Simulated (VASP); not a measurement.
# CoSn (P6/mmm) in VASP: further runs, part 2 of 2

VASP 6.6.1. The steps go on from the part before.

### 3 Single point, PBE

INCAR reads:

```
SYSTEM = CoSn
  ALGO = Fast
  EDIFF = 1E-7
  ENCUT = 520
  GGA = PE
  ISIF = 2
  ISMEAR = 0
  LASPH = .True.
  LCHARG = .False.
  LREAL = .False.
  LWAVE = .False.
  NBANDS = 44
  NELM = 80
  PREC = Accurate
  SIGMA = 0.1
```

KPOINTS reads:

```
k-points
0
Gamma
  9 9 8
  0 0 0
```

POSCAR reads:

```
CoSn
1.0
    5.2958497590      0.0000000000      0.0000000000
   -2.6479248795      4.5863404259      0.0000000000
    0.0000000000      0.0000000000      4.2304283846
Co Sn
3 3
Direct
    0.0000000000      0.5000000000      0.0000000000
    0.5000000000      0.5000000000      0.0000000000
    0.5000000000      0.0000000000      0.0000000000
    0.6666666667      0.3333333333      0.5000000000
    0.3333333333      0.6666666667      0.5000000000
    0.0000000000      0.0000000000      0.0000000000
```

Potentials or basis: VASP PAW PBE potentials, release 64 (Co, Sn_d).

The run is started by

```console
$ cat potpaw_PBE.64/Co/POTCAR potpaw_PBE.64/Sn_d/POTCAR > POTCAR
$ mpirun -np 1 vasp_std > vasp.out
```

OUTCAR:

```text
SYSTEM = CoSn
   EDIFF = 1E-7
   ENCUT = 520
   GGA = PE
   ISIF = 2
   ISMEAR = 0
   LASPH = .True.
   LREAL = .False.
   NELM = 80
   PREC = Accurate

 ion  position               nearest neighbor table
   1  0.000  0.500  0.000-   4 2.61   5 2.61   4 2.61   5 2.61   3 2.65   6 2.65   6 2.65   3 2.65
                             2 2.65   2 2.65
   2  0.500  0.500  0.000-   4 2.61   5 2.61   4 2.61   5 2.61   3 2.65   6 2.65   3 2.65   6 2.65
                             1 2.65   1 2.65
   3  0.500  0.000  0.000-   4 2.61   5 2.61   4 2.61   5 2.61   1 2.65   2 2.65   2 2.65   1 2.65
                             6 2.65   6 2.65
   4  0.667  0.333  0.500-   3 2.61   3 2.61   1 2.61   1 2.61   2 2.61   2 2.61   5 3.06   5 3.06
                             5 3.06   6 3.72   6 3.72   6 3.72   6 3.72   6 3.72   6 3.72
   5  0.333  0.667  0.500-   3 2.61   3 2.61   1 2.61   1 2.61   2 2.61   2 2.61   4 3.06   4 3.06
                             4 3.06   6 3.72   6 3.72   6 3.72   6 3.72   6 3.72   6 3.72
   6  0.000  0.000  0.000-   1 2.65   2 2.65   1 2.65   2 2.65   3 2.65   3 2.65   5 3.72   4 3.72
                             5 3.72   4 3.72   4 3.72   4 3.72   5 3.72   5 3.72   4 3.72   5 3.72

  LATTYP: Found a hexagonal cell.
 ALAT       =     5.2958497590
 C/A-ratio  =     0.7988195619

  Lattice vectors:

 A1 = (   5.2958497590,   0.0000000000,   0.0000000000)
 A2 = (  -2.6479248795,   4.5863404259,   0.0000000000)
 A3 = (   0.0000000000,   0.0000000000,   4.2304283846)

Analysis of symmetry for initial positions (statically):
=====================================================================
 Subroutine PRICEL returns:
 Original cell was already a primitive cell.

 Routine SETGRP: Setting up the symmetry group for a
 hexagonal supercell.

 Subroutine GETGRP returns: Found 24 space group operations
 (whereof 24 operations were pure point group operations)
 out of a pool of 24 trial point group operations.

The static configuration has the point symmetry D_6h.

Analysis of symmetry for dynamics (positions and initial velocities):
[... 144 lines left out ...]
   GGA     = PE    functional components
   LHFCALC =     F    Hartree Fock is set to
   AEXX    =    0.0000 exact exchange contribution
   IVDW    =     0    specifies the selected vdW correction
   LEPSILON=     F    determine dielectric tensor
   LRPA    =     F    only Hartree local field effects (RPA)
 non-spin polarized calculation
 RMM-DIIS sequential band-by-band and
 Gauss-broadening in eV      SIGMA  =   0.10
  energy-cutoff  :      520.00
  volume of cell :      102.75
 maximum number of plane-waves:      2790
 NGX is ok and might be reduce to    40
   NGX = 19   NGY = 19   NGZ = 15

 number of electron      69.0000014 magnetization

 Free energy of the ion-electron system (eV)
  ---------------------------------------------------
  ext. energy  EPLUGINS =         0.00000000
  ---------------------------------------------------
  free energy    TOTEN  =       -33.25994789 eV

  energy without entropy =      -33.24747385  energy(sigma->0) =      -33.25371087

 E-fermi :   9.7451     XC(G=0): -11.7055

 val. band max:        9.7314000239   @ k =   0.3333  -0.0000   0.1250
 cond. band min:       9.7459112688   @ k =   0.1111  -0.0000   0.5000
 fundamental gap:      0.0145112449
 Fermi energy:         9.7450780701

 k-point     1 :       0.0000    0.0000    0.0000
  band No.  band energies     occupation
      1     -11.7577      2.00000
      2     -11.6453      2.00000
      3     -11.6453      2.00000
      4     -11.6133      2.00000
      5     -11.6133      2.00000
      6     -11.5150      2.00000
[... 1117 lines left out ...]
     43      16.2573      0.00000
     44      16.3567      0.00000

 [... further k-points ...]

------------------------ aborting loop because EDIFF is reached ----------------------------------------

  FORCE on cell =-STRESS in cart. coord.  units (eV):
  Direction    XX          YY          ZZ          XY          YZ          ZX
  --------------------------------------------------------------------------------------
  -------------------------------------------------------------------------------------
  Total       -0.0185745     -0.0185745     -0.0864247     -0.0000000      0.0000000     -0.0000000
  in kB       -0.2896294     -0.2896294     -1.3476036     -0.0000000      0.0000000     -0.0000000
  external PRESSURE =      -0.6422874 kB  Pullay stress =       0.0000000 kB

 VOLUME and BASIS-vectors are now :
 -----------------------------------------------------------------------------
  energy-cutoff  :      520.00
  volume of cell :      102.75
      direct lattice vectors                 reciprocal lattice vectors
     5.295849759  0.000000000  0.000000000     0.188827109  0.109019382  0.000000000
    -2.647924880  4.586340426  0.000000000     0.000000000  0.218038764  0.000000000
     0.000000000  0.000000000  4.230428385     0.000000000  0.000000000  0.236382680

 POSITION                                       TOTAL-FORCE (eV/Angst)
 -----------------------------------------------------------------------------------
     -1.32396      2.29317      0.00000         0.000000      0.000000      0.000000
      1.32396      2.29317      0.00000         0.000000      0.000000      0.000000
      2.64792      0.00000      0.00000         0.000000      0.000000      0.000000
      2.64792      1.52878      2.11521         0.000000      0.000000      0.000000
     -0.00000      3.05756      2.11521        -0.000000     -0.000000      0.000000
      0.00000      0.00000      0.00000         0.000000      0.000000      0.000000
 -----------------------------------------------------------------------------------
    total drift:                               -0.000000      0.000000     -0.000000

  FREE ENERGIE OF THE ION-ELECTRON SYSTEM (eV)
  ---------------------------------------------------
  free  energy   TOTEN  =       -33.2599478919 eV

  energy  without entropy=      -33.2474738499  energy(sigma->0) =      -33.25371087
```

OSZICAR:

```text
N       E                     dE             d eps       ncg     rms          rms(c)
DAV:   1     0.691936331565E+03    0.69194E+03   -0.31207E+04  5352   0.248E+03
DAV:   2     0.727121071157E+02   -0.61922E+03   -0.60084E+03  5280   0.602E+02
DAV:   3    -0.302194897458E+02   -0.10293E+03   -0.99778E+02  5396   0.223E+02
DAV:   4    -0.356393834647E+02   -0.54199E+01   -0.53749E+01  5960   0.571E+01
DAV:   5    -0.358047850282E+02   -0.16540E+00   -0.16533E+00  7144   0.916E+00    0.144E+01
RMM:   6    -0.375402902330E+02   -0.17355E+01   -0.28436E+01  5648   0.358E+01    0.159E+01
RMM:   7    -0.335367801173E+02    0.40035E+01   -0.87298E+00  5658   0.219E+01    0.444E+00
RMM:   8    -0.332554856552E+02    0.28129E+00   -0.79212E-01  6027   0.484E+00    0.777E-01
RMM:   9    -0.332584717017E+02   -0.29860E-02   -0.14151E-01  7476   0.212E+00    0.275E-01
RMM:  10    -0.332595405404E+02   -0.10688E-02   -0.27462E-02  8187   0.893E-01    0.163E-01
RMM:  11    -0.332597653755E+02   -0.22484E-03   -0.49106E-03  8377   0.445E-01    0.939E-02
RMM:  12    -0.332599119020E+02   -0.14653E-03   -0.14314E-03  9152   0.187E-01    0.319E-02
RMM:  13    -0.332599426985E+02   -0.30796E-04   -0.26671E-04  9391   0.745E-02    0.155E-02
RMM:  14    -0.332599453311E+02   -0.26326E-05   -0.49978E-05  7754   0.414E-02    0.705E-03
RMM:  15    -0.332599474141E+02   -0.20830E-05   -0.21842E-05  9009   0.226E-02    0.348E-03
RMM:  16    -0.332599479200E+02   -0.50582E-06   -0.52951E-06  8015   0.939E-03    0.314E-03
RMM:  17    -0.332599479567E+02   -0.36742E-07   -0.10831E-06  5516   0.504E-03    0.987E-04
RMM:  18    -0.332599478919E+02    0.64819E-07   -0.51170E-07  4499   0.388E-03
   1 F= -.33259948E+02 E0= -.33253711E+02  d E =-.124740E-01
```

stdout:

```text
POSCAR found type information on POSCAR CoSn
 POSCAR found :  2 types and       6 ions
 scaLAPACK will be used
 LDA part: xc-table for (Slater+PW92), standard interpolation
 POSCAR, INCAR and KPOINTS ok, starting setup
 FFT: planning ... GRIDC
 FFT: planning ... GRID_SOFT
 FFT: planning ... GRID
 WAVECAR not read
 entering main loop
WARNING in EDDRMM: call to ZHEGV failed, returncode =   8  4     41
WARNING in EDDRMM: call to ZHEGV failed, returncode =   8  4     41
 num prob RMM:  17    -0.332599479567E+02   -0.36742E-07   -0.10831E-06  5516   0.504E-03    0.987E-04
 num prob  num prob  num prob  num prob  num prob  num prob  num prob  num prob  num prob  num prob  num prob  num prob RMM:  18    -0.332599478919E+02    0.64819E-07   -0.51170E-07  4499   0.388E-03
```

It took 3.3 min on 1 thread of Intel Xeon Platinum 8488C (Sapphire Rapids), shared host; peak memory 0.36 GiB.

Results:

| Property | Result |
| --- | --- |
| Free energy | -33.2599 eV |
| Pressure | -0.1 GPa |
| Band gap on the k mesh | zero (an odd number of electrons rules out a gap without spin polarisation) |

Caveat: spin-orbit coupling is left out, which moves the levels of the heavy elements; the run has no spin polarisation. Spin polarisation is off, so any magnetic state and its effect on volume and gap are missing.
